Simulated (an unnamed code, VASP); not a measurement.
# Two plane-wave programs on BN

```
B N
1.0
     2.51400    0.00000    0.00000
    -1.25700    2.17719    0.00000
     0.00000    0.00000   28.00000
B N
1 1
Cartesian
  0.0000 1.4515 14.4285
  1.2570 0.7257 13.5715
```

Alike in both runs: task single point; functional PBE; dispersion D3(BJ); k mesh 12 × 12 × 1; occupations gaussian, width 0.02 eV; no spin polarisation.

|  | VASP | unnamed code |
| --- | --- | --- |
| version | VASP 6.6.1 | unnamed code |
| potentials or method | VASP PAW PBE potentials, release 64 (B, N), cutoff 520 eV | scalar-relativistic, plane waves, PAW |
| valence electrons in the cell | 8 | 8 |

The unnamed code gave:

```
gap on the k mesh at the Fermi level (eV) : none
rms of the force components (eV/Å)        : 5.106
```

Task: Which values does VASP return?

Result: gap on the k mesh at the Fermi level (eV): none; rms of the force components (eV/Å): 5.117.

Atom by atom the forces differ by 0.010 eV/Å (rms over components). A gap of «none» marks a metal or a gap that the smearing closes.

Time and hardware:

- unnamed code: 4.3 s of wall time on 1 thread of an Arm Neoverse V2, started by `dft run input.yaml --threads 1 --pin off --max-ram 3072MiB --backend cpu --events-out ev --progress --plain --runs-dir out`.

Each time is that of a single run on a host shared with other jobs, which can slow it. A run may also have computed things that aren't shown. The unnamed code was a development build. These times show the scale of the cost.
